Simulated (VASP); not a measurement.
# CeO2 (fluorite type) (Fm-3m) in VASP: a series of runs

CeO2 (fluorite type) is run at these levels: r2SCAN; tasks: single point.

Everything below comes from runs of VASP 6.6.1. Logs are shortened: lines on timing, memory, paths and dates and some standing lists are left out, and cuts for length are marked.

### 1 The cell of the first run

Symmetry: Fm-3m, No. 225, cubic system. The conventional cell has a = 5.536 Å, b = 5.536 Å, c = 5.536 Å, α = 90.00°, β = 90.00°, γ = 90.00°. Within 3.2 Å of Ce (site symmetry m-3m) lie 8 O at 2.40 Å. O (site symmetry -43m) has 4 Ce at 2.40 Å and 6 O at 2.77 Å within 3.2 Å.

### 2 Single point, r2SCAN

File POSCAR:

```
CeO2
1.0
    0.0000000000      2.7682289591      2.7682289591
    2.7682289591      0.0000000000      2.7682289591
    2.7682289591      2.7682289591      0.0000000000
Ce O
1 2
Direct
    0.0000000000      0.0000000000      0.0000000000
    0.2500000000      0.2500000000      0.2500000000
    0.7500000000      0.7500000000      0.7500000000
```

File INCAR.step1:

```
SYSTEM = CeO2
PREC = Accurate
ENCUT = 520
ISMEAR = -1
SIGMA = 0.1
LREAL = .False.
LASPH = .True.
NELM = 60
NBANDS = 19
GGA = PE
ALGO = Normal
EDIFF = 1E-4
LWAVE = .True.
LCHARG = .False.
```

File INCAR.step2:

```
SYSTEM = CeO2
PREC = Accurate
ENCUT = 520
EDIFF = 1E-6
ISMEAR = -1
SIGMA = 0.1
LREAL = .False.
LASPH = .True.
NELM = 60
ALGO = Normal
ISIF = 2
LWAVE = .False.
LCHARG = .False.
METAGGA = R2SCAN
LMIXTAU = .True.
NBANDS = 19
ISTART = 1
```

File KPOINTS:

```
Automatic mesh
0
Gamma
  11 11 11
  0 0 0
```

Potentials or basis: VASP PAW PBE potentials, release 64 (Ce, O).

Started as:

```console
cat potpaw_PBE.64/Ce/POTCAR potpaw_PBE.64/O/POTCAR > POTCAR
cp INCAR.step1 INCAR
mpirun -np 1 vasp_std > vasp.out
cp INCAR.step2 INCAR
mpirun -np 1 vasp_std > vasp.out
```

OUTCAR:

```text
SYSTEM = CeO2
   PREC = Accurate
   ENCUT = 520
   EDIFF = 1E-6
   ISMEAR = -1
   LREAL = .False.
   LASPH = .True.
   NELM = 60
   ISIF = 2
   METAGGA = R2SCAN
   ISTART = 1

 ion  position               nearest neighbor table
   1  0.000  0.000  0.000-   3 2.40   3 2.40   3 2.40   2 2.40   3 2.40   2 2.40   2 2.40   2 2.40

   2  0.250  0.250  0.250-   1 2.40   1 2.40   1 2.40   1 2.40
   3  0.750  0.750  0.750-   1 2.40   1 2.40   1 2.40   1 2.40

  LATTYP: Found a face centered cubic cell.
 ALAT       =     5.5364579182

  Lattice vectors:

 A1 = (   0.0000000000,   2.7682289591,   2.7682289591)
 A2 = (   2.7682289591,   0.0000000000,   2.7682289591)
 A3 = (   2.7682289591,   2.7682289591,   0.0000000000)

Analysis of symmetry for initial positions (statically):
=====================================================================
 Subroutine PRICEL returns:
 Original cell was already a primitive cell.

 Routine SETGRP: Setting up the symmetry group for a
 face centered cubic supercell.

 Subroutine GETGRP returns: Found 48 space group operations
 (whereof 48 operations were pure point group operations)
 out of a pool of 48 trial point group operations.

The static configuration has the point symmetry O_h .

Analysis of symmetry for dynamics (positions and initial velocities):
=====================================================================
 Subroutine PRICEL returns:
 Original cell was already a primitive cell.

 Routine SETGRP: Setting up the symmetry group for a
 face centered cubic supercell.

 Subroutine GETGRP returns: Found 48 space group operations
 (whereof 48 operations were pure point group operations)
 out of a pool of 48 trial point group operations.

The dynamic configuration has the point symmetry O_h .

 Subroutine INISYM returns: Found 48 space group operations
 (whereof 48 operations are pure point group operations),
 and found     1 'primitive' translations

----------------------------------------------------------------------------------------

                                     Primitive cell

  volume of cell :      42.4264

  direct lattice vectors                    reciprocal lattice vectors
     0.000000000  2.768228959  2.768228959    -0.180620898  0.180620898  0.180620898
     2.768228959  0.000000000  2.768228959     0.180620898 -0.180620898  0.180620898
     2.768228959  2.768228959  0.000000000     0.180620898  0.180620898 -0.180620898

  length of vectors
     3.914866938  3.914866938  3.914866938     0.312844572  0.312844572  0.312844572

  position of ions in fractional coordinates (direct lattice)
     0.000000000  0.000000000  0.000000000
     0.250000000  0.250000000  0.250000000
     0.750000000  0.750000000  0.750000000

  ion indices of the primitive-cell ions
   primitive index   ion index
                 1           1
                 2           2
                 3           3

----------------------------------------------------------------------------------------

 KPOINTS: Automatic mesh

Automatic generation of k-mesh.
 Grid dimensions read from file:
 generate k-points for:   11   11   11

 Generating k-lattice:

  Cartesian coordinates                     Fractional coordinates (reciprocal lattice)
    -0.016420082  0.016420082  0.016420082     0.090909091  0.000000000  0.000000000
     0.016420082 -0.016420082  0.016420082     0.000000000  0.090909091  0.000000000
     0.016420082  0.016420082 -0.016420082     0.000000000  0.000000000  0.090909091

  Length of vectors
     0.028440416  0.028440416  0.028440416

  Shift w.r.t. Gamma in fractional coordinates (k-lattice)
     0.000000000  0.000000000  0.000000000

 Subroutine IBZKPT returns following result:
 ===========================================

 Found     56 irreducible k-points:

 Following reciprocal coordinates:
            Coordinates               Weight
  0.000000  0.000000  0.000000      1.000000
  0.090909  0.000000  0.000000      8.000000
  0.181818  0.000000  0.000000      8.000000
  0.272727  0.000000  0.000000      8.000000
  0.363636  0.000000  0.000000      8.000000
  0.454545  0.000000  0.000000      8.000000
[... 16 lines left out ...]
 -0.272727  0.181818  0.000000     24.000000
 -0.181818  0.181818  0.000000     12.000000
 [... further k-points ...]
   k-points           NKPTS =     56   k-points in BZ     NKDIM =     56   number of bands    NBANDS=     19
   number of dos      NEDOS =    301   number of ions     NIONS =      3
   total plane-waves  NPLWV =  27000
   dimension x,y,z NGX =    30 NGY =   30 NGZ =   30
   dimension x,y,z NGXF=    60 NGYF=   60 NGZF=   60
   ions per type =               1   2
   NGX,Y,Z   is equivalent  to a cutoff of  12.74, 12.74, 12.74 a.u.
   NGXF,Y,Z  is equivalent  to a cutoff of  25.48, 25.48, 25.48 a.u.
 SYSTEM =  CeO2
   PREC   = accura    normal or accurate (medium, high low for compatibility)
   ISTART =      1    job   : 0-new  1-cont  2-samecut
   ICHARG =      0    charge: 1-file 2-atom 10-const
   ISPIN  =      1    spin polarized calculation?
   LNONCOLLINEAR =      F non collinear calculations
   LSORBIT =      F    spin-orbit coupling
   LASPH  =      T    aspherical Exc in radial PAW
   ENCUT  =  520.0 eV  38.22 Ry    6.18 a.u.   7.28  7.28  7.28*2*pi/ulx,y,z
   NELM   =     60;   NELMIN=  2; NELMDL=  0     # of ELM steps
   EDIFF  = 0.1E-05   stopping-criterion for ELM
   LREAL  =      F    real-space projection
   EDIFFG = 0.1E-04   stopping-criterion for IOM
   NSW    =      0    number of steps for IOM
   IBRION =     -1    ionic relax: 0-MD 1-quasi-New 2-CG
   NFREE  =      0    steps in history (QN), initial steepest desc. (CG)
   ISIF   =      2    stress and relaxation
   ISYM   =      2    0-nonsym 1-usesym 2-fastsym
   POTIM  = 0.5000    time-step for ionic-motion
   TEBEG  =    0.0;   TEEND  =   0.0 temperature during run
   PSTRESS=    0.0 pullay stress
   NELECT =      24.0000    total number of electrons
   NUPDOWN=      -1.0000    fix difference up-down
   EMIN   =  10.00;   EMAX   =-10.00  energy-range for DOS
   EFERMI =   0.00;   METHOD = LEGACY
   ISMEAR =    -1;   SIGMA  =   0.10  broadening in eV -4-tet -1-fermi 0-gaus
   EFERMI_NEDOS =   21; number of points for ismear=-14 and -15
   IALGO  =     38    algorithm
   IMIX   =      4    mixing-type and parameters
     AMIX     =   0.40;   BMIX     =  1.00
     AMIX_MAG =   1.60;   BMIX_MAG =  1.00
  volume/ion in A,a.u.               =      14.14        95.44
  Fermi-wavevector in a.u.,A,eV,Ry     =   1.353942  2.558578 24.941624  1.833158
  Thomas-Fermi vector in A             =   2.481155
   LORBIT       =      0    0 simple, 1 ext, 2 COOP (PROOUT), +10 PAW based schemes
   METAGGA = R2SCAN    functional components
   LHFCALC =     F    Hartree Fock is set to
   AEXX    =    0.0000 exact exchange contribution
   IVDW    =     0    specifies the selected vdW correction
   LEPSILON=     F    determine dielectric tensor
   LRPA    =     F    only Hartree local field effects (RPA)
 non-spin polarized calculation
  energy-cutoff  :      520.00
  volume of cell :       42.43
 maximum number of plane-waves:      1159
 NGX is ok and might be reduce to    30

 number of electron      23.9999996 magnetization

 Free energy of the ion-electron system (eV)
  ---------------------------------------------------
  ext. energy  EPLUGINS =         0.00000000
  ---------------------------------------------------
  free energy    TOTEN  =       -53.96744233 eV

  energy without entropy =      -53.96737539  energy(sigma->0) =      -53.96740886

 E-fermi :   5.2990     XC(G=0): -11.6627

 val. band max:        4.3825520903   @ k =  -0.2727   0.2727   0.0000
 cond. band min:       6.3749057689   @ k =  -0.4545   0.0909   0.0000
 fundamental gap:      1.9923536786
 Fermi energy:         5.2990289533

 k-point     1 :       0.0000    0.0000    0.0000
  band No.  band energies     occupation
      1     -29.3179      2.00000
      2     -12.7591      2.00000
      3     -11.8607      2.00000
      4     -11.0135      2.00000
      5     -11.0135      2.00000
      6     -11.0135      2.00000
[... 11 lines left out ...]
     18       7.2446      0.00000
     19       7.2446      0.00000

 k-point     2 :       0.0909    0.0000    0.0000
  band No.  band energies     occupation
      1     -29.3056      2.00000
      2     -13.0223      2.00000
      3     -11.9141      2.00000
      4     -11.0290      2.00000
      5     -11.0290      2.00000
      6     -10.7369      2.00000
[... 11 lines left out ...]
     18       7.1988      0.00000
     19       7.1988      0.00000

 k-point     3 :       0.1818    0.0000    0.0000
  band No.  band energies     occupation
      1     -29.2724      2.00000
      2     -13.5222      2.00000
      3     -12.0772      2.00000
      4     -11.0700      2.00000
      5     -11.0699      2.00000
      6     -10.1700      2.00000
[... 11 lines left out ...]
     18       7.1169      0.00000
     19       7.1169      0.00000

 k-point     4 :       0.2727    0.0000    0.0000
  band No.  band energies     occupation
      1     -29.2280      2.00000
      2     -14.0013      2.00000
      3     -12.2843      2.00000
      4     -11.1224      2.00000
      5     -11.1224      2.00000
      6      -9.5875      2.00000
[... 11 lines left out ...]
     18       7.0822      0.00000
     19       7.0822      0.00000

 k-point     5 :       0.3636    0.0000    0.0000
  band No.  band energies     occupation
      1     -29.1867      2.00000
      2     -14.3628      2.00000
      3     -12.4622      2.00000
      4     -11.1696      2.00000
      5     -11.1696      2.00000
      6      -9.1242      2.00000
[... 11 lines left out ...]
     18       7.1013      0.00000
     19       7.1013      0.00000
[... 334 lines left out ...]
      2     -14.4473      2.00000
      3     -13.3606      2.00000
      4     -11.2742      2.00000
      5     -10.3628      2.00000
      6      -9.0556      2.00000
[... 11 lines left out ...]
     18       7.0141      0.00000
     19       7.2375      0.00000

 k-point    22 :      -0.3636    0.1818    0.0000
  band No.  band energies     occupation
      1     -29.1469      2.00000
      2     -14.3610      2.00000
      3     -13.3900      2.00000
      4     -11.2316      2.00000
      5     -10.2903      2.00000
      6      -9.1977      2.00000
[... 11 lines left out ...]
     18       6.9715      0.00000
     19       7.2020      0.00000

 k-point    23 :      -0.2727    0.1818    0.0000
  band No.  band energies     occupation
      1     -29.1747      2.00000
      2     -14.2063      2.00000
      3     -13.1867      2.00000
      4     -11.1717      2.00000
      5     -10.3402      2.00000
      6      -9.4569      2.00000
[... 11 lines left out ...]
     18       6.9347      0.00000
     19       7.1060      0.00000

 k-point    24 :      -0.1818    0.1818    0.0000
  band No.  band energies     occupation
      1     -29.2129      2.00000
      2     -14.0001      2.00000
      3     -12.7915      2.00000
      4     -11.1131      2.00000
      5     -10.5733      2.00000
      6      -9.7191      2.00000
[... 11 lines left out ...]
     18       6.9478      0.00000
     19       7.0359      0.00000

 [... further k-points ...]
[... 5 lines left out ...]
  --------------------------------------------------------------------------------------
  -------------------------------------------------------------------------------------
  Total       -2.4946430     -2.4946430     -2.4946430      0.0000000      0.0000000      0.0000000
  in kB      -94.2069566    -94.2069566    -94.2069566      0.0000000      0.0000000      0.0000000
  external PRESSURE =     -94.2069566 kB  Pullay stress =       0.0000000 kB

 VOLUME and BASIS-vectors are now :
 -----------------------------------------------------------------------------
  energy-cutoff  :      520.00
  volume of cell :       42.43
      direct lattice vectors                 reciprocal lattice vectors
     0.000000000  2.768228959  2.768228959    -0.180620898  0.180620898  0.180620898
     2.768228959  0.000000000  2.768228959     0.180620898 -0.180620898  0.180620898
     2.768228959  2.768228959  0.000000000     0.180620898  0.180620898 -0.180620898

 POSITION                                       TOTAL-FORCE (eV/Angst)
 -----------------------------------------------------------------------------------
      0.00000      0.00000      0.00000         0.000000      0.000000      0.000000
      1.38411      1.38411      1.38411         0.000000      0.000000      0.000000
      4.15234      4.15234      4.15234        -0.000000     -0.000000     -0.000000
 -----------------------------------------------------------------------------------
    total drift:                                0.000000     -0.000000      0.000000

  FREE ENERGIE OF THE ION-ELECTRON SYSTEM (eV)
  ---------------------------------------------------
  free  energy   TOTEN  =       -53.9674423275 eV

  energy  without entropy=      -53.9673753889  energy(sigma->0) =      -53.96740886
```

Wall time 2.2 min (1 thread of Intel Xeon 6975P-C (Granite Rapids), shared host); peak memory 0.2 GiB.

Results:

```yaml
Free_energy: -53.9674 eV
Pressure: -9.4 GPa
Band_gap_on_the_k_mesh: 1.99 eV (least direct gap 2.07 eV)
```

Caveat: the cell stands under tension; the PAW data sets were made with another functional, which shifts forces and pressure a little; spin-orbit coupling is left out, which moves the levels of the heavy elements; an odd mesh through Γ misses points on the zone boundary, where band edges can lie.

### 3 Single point, r2SCAN

POSCAR is that of step 2.

File INCAR.step1:

```
ALGO = Normal
EDIFF = 1E-4
ENCUT = 520
GGA = PE
ISMEAR = -1
LASPH = T
LCHARG = F
LREAL = F
LWAVE = T
NBANDS = 19
NELM = 60
PREC = Accurate
SIGMA = 0.1
```

File INCAR.step2:

```
ALGO = Normal
EDIFF = 1E-6
ENCUT = 520
ISIF = 2
ISMEAR = -1
ISTART = 1
LASPH = T
LCHARG = F
LMIXTAU = T
LREAL = F
LWAVE = F
METAGGA = R2SCAN
NBANDS = 19
NELM = 60
PREC = Accurate
SIGMA = 0.1
```

File KPOINTS:

```
k-points
0
Gamma
  11 11 11
```

Potentials or basis: VASP PAW PBE potentials, release 64 (Ce, O).

Started as:

```console
cat potpaw_PBE.64/Ce/POTCAR potpaw_PBE.64/O/POTCAR > POTCAR
cp INCAR.step1 INCAR
mpirun -np 1 vasp_std > vasp.out
cp INCAR.step2 INCAR
mpirun -np 1 vasp_std > vasp.out
```

Wall time 2 min (1 thread of Intel Xeon 6975P-C (Granite Rapids), shared host); peak memory 0.21 GiB.

The run converged. Its results:

| Item | Value |
| --- | --- |
| Free energy | -53.9674 eV |
| Pressure | -9.4 GPa |
| Band gap on the k mesh | 1.99 eV (least direct gap 2.07 eV) |

Levels at points of the mesh, in eV from the valence-band top:
| k point | band 8 | band 9 | band 10 | band 11 | band 12 | band 13 | band 14 | band 15 | band 16 | band 17 |
| --- | --- | --- | --- | --- | --- | --- | --- | --- | --- | --- |
| (0.00, 0.00, 0.00) | -3.57 | -3.57 | -0.52 | -0.52 | -0.52 | 2.35 | 2.35 | 2.35 | 2.45 | 2.86 |

Caveat: the cell stands under tension; the PAW data sets were made with another functional, which shifts forces and pressure a little; spin-orbit coupling is left out, which moves the levels of the heavy elements; an odd mesh through Γ misses points on the zone boundary, where band edges can lie.
